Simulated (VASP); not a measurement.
# Pt (Fm-3m) in VASP: notebook

Pt is run at these levels: LDA; tasks: relaxation of cell and atoms, single point.

Program: VASP 6.6.1. These are calculated values, not measurements. Logs are shortened: lines on timing, memory, paths and dates and some standing lists are left out, and cuts for length are marked.

## Step 1: The cell of the first run

Symmetry: Fm-3m, No. 225, cubic system. The conventional cell has a = 3.922 Å, b = 3.922 Å, c = 3.922 Å, α = 90.00°, β = 90.00°, γ = 90.00°. Pt (site symmetry m-3m) has 12 Pt at 2.77 Å within 3.7 Å.

## Step 2: Relaxation of cell and atoms, LDA

File INCAR:

```
ALGO = Normal ; EDIFF = 1E-7
EDIFFG = -0.002 ; ENCUT = 500
GGA = CA ; GGA_COMPAT = False
IBRION = 2 ; ISIF = 3
ISMEAR = 0 ; LASPH = True
LCHARG = False ; LREAL = False
LWAVE = False ; NELM = 120
NELMIN = 4 ; NSW = 100
PREC = Accurate ; SIGMA = 0.1
```

File KPOINTS:

```
k-points
0
Gamma
  18 18 18
```

File POSCAR:

```
Pt
1.0
    0.0000000000      1.9609000000      1.9609000000
    1.9609000000      0.0000000000      1.9609000000
    1.9609000000      1.9609000000      0.0000000000
Pt
1
Direct
    0.0000000000      0.0000000000      0.0000000000
```

Potentials or basis: VASP PAW LDA potentials, release 64 (Pt).

The run is started by

```
$ cat potpaw_LDA.64/Pt/POTCAR > POTCAR
$ mpirun -np 1 vasp_std > vasp.out
```

OUTCAR:

```text
EDIFF = 1E-7
   EDIFFG = -0.002
   ENCUT = 500
   GGA = CA
   IBRION = 2
   ISIF = 3
   ISMEAR = 0
   LASPH = True
   LREAL = False
   NELM = 120
   NELMIN = 4
   NSW = 100
   PREC = Accurate

 ion  position               nearest neighbor table
   1  0.000  0.000  0.000-

  LATTYP: Found a face centered cubic cell.
 ALAT       =     3.9218000000

  Lattice vectors:

 A1 = (   0.0000000000,   1.9609000000,   1.9609000000)
 A2 = (   1.9609000000,   0.0000000000,   1.9609000000)
 A3 = (   1.9609000000,   1.9609000000,   0.0000000000)

Analysis of symmetry for initial positions (statically):
=====================================================================
 Subroutine PRICEL returns:
 Original cell was already a primitive cell.

 Routine SETGRP: Setting up the symmetry group for a
 face centered cubic supercell.

 Subroutine GETGRP returns: Found 48 space group operations
 (whereof 48 operations were pure point group operations)
 out of a pool of 48 trial point group operations.

The static configuration has the point symmetry O_h .

Analysis of symmetry for dynamics (positions and initial velocities):
=====================================================================
 Subroutine PRICEL returns:
 Original cell was already a primitive cell.

 Routine SETGRP: Setting up the symmetry group for a
 face centered cubic supercell.

 Subroutine GETGRP returns: Found 48 space group operations
 (whereof 48 operations were pure point group operations)
 out of a pool of 48 trial point group operations.

The dynamic configuration has the point symmetry O_h .

 Subroutine INISYM returns: Found 48 space group operations
 (whereof 48 operations are pure point group operations),
 and found     1 'primitive' translations

----------------------------------------------------------------------------------------

                                     Primitive cell

  volume of cell :      15.0798

  direct lattice vectors                    reciprocal lattice vectors
     0.000000000  1.960900000  1.960900000    -0.254984956  0.254984956  0.254984956
     1.960900000  0.000000000  1.960900000     0.254984956 -0.254984956  0.254984956
     1.960900000  1.960900000  0.000000000     0.254984956  0.254984956 -0.254984956

  length of vectors
     2.773131374  2.773131374  2.773131374     0.441646899  0.441646899  0.441646899

  position of ions in fractional coordinates (direct lattice)
     0.000000000  0.000000000  0.000000000

  ion indices of the primitive-cell ions
   primitive index   ion index
                 1           1

----------------------------------------------------------------------------------------

 KPOINTS: k-points

Automatic generation of k-mesh.
 Grid dimensions read from file:
 generate k-points for:   18   18   18

 Generating k-lattice:

  Cartesian coordinates                     Fractional coordinates (reciprocal lattice)
    -0.014165831  0.014165831  0.014165831     0.055555556  0.000000000  0.000000000
     0.014165831 -0.014165831  0.014165831     0.000000000  0.055555556  0.000000000
     0.014165831  0.014165831 -0.014165831     0.000000000  0.000000000  0.055555556

  Length of vectors
     0.024535939  0.024535939  0.024535939

  Shift w.r.t. Gamma in fractional coordinates (k-lattice)
     0.000000000  0.000000000  0.000000000

 Subroutine IBZKPT returns following result:
 ===========================================

 Found    195 irreducible k-points:

 Following reciprocal coordinates:
            Coordinates               Weight
  0.000000  0.000000  0.000000      1.000000
  0.055556  0.000000  0.000000      8.000000
  0.111111  0.000000  0.000000      8.000000
  0.166667  0.000000  0.000000      8.000000
  0.222222  0.000000  0.000000      8.000000
  0.277778  0.000000  0.000000      8.000000
[... 16 lines left out ...]
 -0.277778  0.055556  0.000000     24.000000
 -0.222222  0.055556  0.000000     24.000000
 [... further k-points ...]
   k-points           NKPTS =    195   k-points in BZ     NKDIM =    195   number of bands    NBANDS=      9
   number of dos      NEDOS =    301   number of ions     NIONS =      1
   total plane-waves  NPLWV =   8000
   dimension x,y,z NGX =    20 NGY =   20 NGZ =   20
   dimension x,y,z NGXF=    40 NGYF=   40 NGZF=   40
   ions per type =               1
   NGX,Y,Z   is equivalent  to a cutoff of  11.99, 11.99, 11.99 a.u.
   NGXF,Y,Z  is equivalent  to a cutoff of  23.98, 23.98, 23.98 a.u.
 SYSTEM =  unknown system
   PREC   = accura    normal or accurate (medium, high low for compatibility)
   ISTART =      0    job   : 0-new  1-cont  2-samecut
   ICHARG =      2    charge: 1-file 2-atom 10-const
   ISPIN  =      1    spin polarized calculation?
   LNONCOLLINEAR =      F non collinear calculations
   LSORBIT =      F    spin-orbit coupling
   LASPH  =      T    aspherical Exc in radial PAW
   ENCUT  =  500.0 eV  36.75 Ry    6.06 a.u.   5.06  5.06  5.06*2*pi/ulx,y,z
   NELM   =    120;   NELMIN=  4; NELMDL= -5     # of ELM steps
   EDIFF  = 0.1E-06   stopping-criterion for ELM
   LREAL  =      F    real-space projection
   EDIFFG = -.2E-02   stopping-criterion for IOM
   NSW    =    100    number of steps for IOM
   IBRION =      2    ionic relax: 0-MD 1-quasi-New 2-CG
   NFREE  =      1    steps in history (QN), initial steepest desc. (CG)
   ISIF   =      3    stress and relaxation
   ISYM   =      2    0-nonsym 1-usesym 2-fastsym
   POTIM  = 0.5000    time-step for ionic-motion
   TEBEG  =    0.0;   TEEND  =   0.0 temperature during run
   PSTRESS=    0.0 pullay stress
   NELECT =      10.0000    total number of electrons
   NUPDOWN=      -1.0000    fix difference up-down
   EMIN   =  10.00;   EMAX   =-10.00  energy-range for DOS
   EFERMI =   0.00;   METHOD = LEGACY
   ISMEAR =     0;   SIGMA  =   0.10  broadening in eV -4-tet -1-fermi 0-gaus
   EFERMI_NEDOS =   21; number of points for ismear=-14 and -15
   IALGO  =     38    algorithm
   IMIX   =      4    mixing-type and parameters
     AMIX     =   0.40;   BMIX     =  1.00
     AMIX_MAG =   1.60;   BMIX_MAG =  1.00
  volume/ion in A,a.u.               =      15.08       101.76
  Fermi-wavevector in a.u.,A,eV,Ry     =   1.427609  2.697791 27.729605  2.038068
  Thomas-Fermi vector in A             =   2.547760
   LORBIT       =      0    0 simple, 1 ext, 2 COOP (PROOUT), +10 PAW based schemes
   GGA     = CA    functional components
   LHFCALC =     F    Hartree Fock is set to
   AEXX    =    0.0000 exact exchange contribution
   IVDW    =     0    specifies the selected vdW correction
   LEPSILON=     F    determine dielectric tensor
   LRPA    =     F    only Hartree local field effects (RPA)
 conjugate gradient relaxation of ions
 non-spin polarized calculation
 Gauss-broadening in eV      SIGMA  =   0.10
  energy-cutoff  :      500.00
  volume of cell :       15.08
 maximum number of plane-waves:       392
   NGX = 11   NGY = 11   NGZ = 11

--------------------------------------- Ionic step        1  -------------------------------------------

 number of electron      10.0000001 magnetization

 Free energy of the ion-electron system (eV)
  ---------------------------------------------------
  ext. energy  EPLUGINS =         0.00000000
  ---------------------------------------------------
  free energy    TOTEN  =        -7.50232323 eV

  energy without entropy =       -7.49164462  energy(sigma->0) =       -7.49698392

------------------------ aborting loop because EDIFF is reached ----------------------------------------

  FORCE on cell =-STRESS in cart. coord.  units (eV):
  Direction    XX          YY          ZZ          XY          YZ          ZX
  --------------------------------------------------------------------------------------
  -------------------------------------------------------------------------------------
  Total       -0.5215654     -0.5215654     -0.5215654      0.0000000      0.0000000     -0.0000000
  in kB      -55.4144489    -55.4144489    -55.4144489      0.0000000      0.0000000     -0.0000000
  external PRESSURE =     -55.4144489 kB  Pullay stress =       0.0000000 kB
[... 90 lines left out ...]
  energy  without entropy=       -7.4969906381  energy(sigma->0) =       -7.50217010

--------------------------------------- Ionic step        4  -------------------------------------------

 number of electron      10.0000000 magnetization

 Free energy of the ion-electron system (eV)
  ---------------------------------------------------
  ext. energy  EPLUGINS =         0.00000000
  ---------------------------------------------------
  free energy    TOTEN  =        -7.50735232 eV

  energy without entropy =       -7.49700048  energy(sigma->0) =       -7.50217640

 E-fermi :  11.5184     XC(G=0): -13.7988

 val. band max:       11.5136589407   @ k =  -0.3333   0.3889   0.1111
 cond. band min:      11.5311912205   @ k =   0.3889   0.2222   0.0000
 fundamental gap:      0.0175322799
 Fermi energy:        11.5184272022

 k-point     1 :       0.0000    0.0000    0.0000
  band No.  band energies     occupation
      1       1.0536      2.00000
      2       7.5756      2.00000
      3       7.5756      2.00000
      4       7.5756      2.00000
      5       9.8372      2.00000
      6       9.8372      2.00000
      7      26.0810      0.00000
      8      31.1107      0.00000
      9      31.1107      0.00000
[... 265 lines left out ...]
 k-point    24 :      -0.2222    0.0556    0.0000
  band No.  band energies     occupation
      1       3.1300      2.00000
      2       7.0715      2.00000
      3       7.9866      2.00000
      4       8.0554      2.00000
      5       9.6238      2.00000
      6      10.3327      2.00000
      7      25.2930      0.00000
      8      28.1041      0.00000
      9      32.7362      0.00000

 [... further k-points ...]

------------------------ aborting loop because EDIFF is reached ----------------------------------------

  FORCE on cell =-STRESS in cart. coord.  units (eV):
  Direction    XX          YY          ZZ          XY          YZ          ZX
  --------------------------------------------------------------------------------------
  -------------------------------------------------------------------------------------
  Total       -0.0013883     -0.0013883     -0.0013883      0.0000000      0.0000000      0.0000000
  in kB       -0.1503359     -0.1503359     -0.1503359      0.0000000      0.0000000      0.0000000
  external PRESSURE =      -0.1503359 kB  Pullay stress =       0.0000000 kB
[... 16 lines left out ...]
  FREE ENERGIE OF THE ION-ELECTRON SYSTEM (eV)
  ---------------------------------------------------
  free  energy   TOTEN  =        -7.5073523197 eV

  energy  without entropy=       -7.4970004763  energy(sigma->0) =       -7.50217640

 reached required accuracy - stopping structural energy minimisation
```

It took 42 s on 1 thread of Intel Xeon 8481C, shared host; peak memory 0.15 GiB.

What came out:

```
Free energy                           : -7.5074 eV
Relaxed volume                        : 14.80 Å³/atom
Relaxed cell                          : a = 2.756 Å, b = 2.756 Å, c = 2.756 Å, α = 60.00°, β = 60.00°, γ = 60.00°
Space group after relaxing (to 0.1 Å) : Fm-3m (No. 225)
Energy gained by relaxing             : 5.0 meV/atom
Ionic steps                           : 4
Pressure after relaxing               : 0.0 GPa
Band gap on the k mesh                : zero (bands 5 and 6 overlap by 2.30 eV)
```

Step by step:
```tsv
step	energy change (eV)	largest force (eV/Å)	pressure (GPa)	volume (Å³)
1	0.0000	0.0000	-5.54	15.08
2	0.0447	0.0000	20.51	13.97
3	-0.0050	0.0000	-0.14	14.80
4	-0.0050	0.0000	-0.02	14.80
```

Final structure:
```
CELL_PARAMETERS angstrom
0.00000 1.94850 1.94850
1.94850 0.00000 1.94850
1.94850 1.94850 0.00000
ATOMIC_POSITIONS crystal
Pt 0.00000 0.00000 0.00000
```

Levels at points of the mesh, in eV from the Fermi level:
| k point | band 2 | band 3 | band 4 | band 5 | band 6 | band 7 | band 8 | band 9 |
| --- | --- | --- | --- | --- | --- | --- | --- | --- |
| (0.00, 0.00, 0.00) | -3.94 | -3.94 | -3.94 | -1.68 | -1.68 | 14.56 | 19.59 | 19.59 |
| (0.50, 0.00, 0.00) | -4.00 | -4.00 | -0.56 | 0.04 | 0.04 | 5.97 | 14.14 | 19.02 |
| (0.50, 0.50, 0.00) | -6.86 | 0.03 | 0.51 | 0.51 | 1.72 | 9.07 | 11.39 | 11.39 |

Caveat: spin-orbit coupling is left out, which moves the levels of the heavy elements. Zero-point motion and thermal expansion aren't in these numbers.

## Step 3: Single point, LDA

This run uses another cell than the first one, of 14.80 Å³/atom.

File INCAR:

```
SYSTEM = Pt
  PREC = Accurate
  ENCUT = 500
  EDIFF = 1E-6
  ISMEAR = -1
  SIGMA = 0.15
  LREAL = .FALSE.
  LASPH = .TRUE.
  NELM = 120
  ALGO = Normal
  ISIF = 2
  LWAVE = .FALSE.
  LCHARG = .FALSE.
  GGA = CA
  NBANDS = 11
  GGA_COMPAT = .FALSE.
```

File KPOINTS:

```
Automatic mesh
0
G
  20 20 20
  0 0 0
```

File POSCAR:

```
Pt
1.0
    0.0000000000      1.9486354942      1.9486354942
    1.9486354942      0.0000000000      1.9486354942
    1.9486354942      1.9486354942      0.0000000000
Pt
1
Direct
    0.0000000000      0.0000000000      0.0000000000
```

Potentials or basis: VASP PAW LDA potentials, release 64 (Pt).

The run is started by

```
$ cat potpaw_LDA.64/Pt/POTCAR > POTCAR
$ mpirun -np 1 vasp_std > vasp.out
```

It took 25 s on 1 thread of Intel Xeon 8481C, shared host; peak memory 0.15 GiB.

Results (log left out):

| Quantity | Value |
| --- | --- |
| Free energy | -7.5650 eV |
| Pressure | 0.8 GPa |
| Band gap on the k mesh | zero (bands 5 and 6 overlap by 2.31 eV) |

Levels at points of the mesh, in eV from the Fermi level:
| k point | band 1 | band 2 | band 3 | band 4 | band 5 | band 6 | band 7 | band 8 | band 9 | band 10 |
| --- | --- | --- | --- | --- | --- | --- | --- | --- | --- | --- |
| (0.00, 0.00, 0.00) | -10.49 | -3.96 | -3.96 | -3.96 | -1.70 | -1.70 | 14.54 | 19.57 | 19.57 | 19.57 |
| (0.50, 0.00, 0.00) | -7.59 | -4.02 | -4.02 | -0.59 | 0.03 | 0.03 | 5.95 | 14.11 | 19.00 | 19.00 |
| (0.50, 0.50, 0.00) | -7.34 | -6.88 | 0.00 | 0.49 | 0.49 | 1.70 | 9.05 | 11.37 | 11.37 | 20.41 |

Caveat: spin-orbit coupling is left out, which moves the levels of the heavy elements.
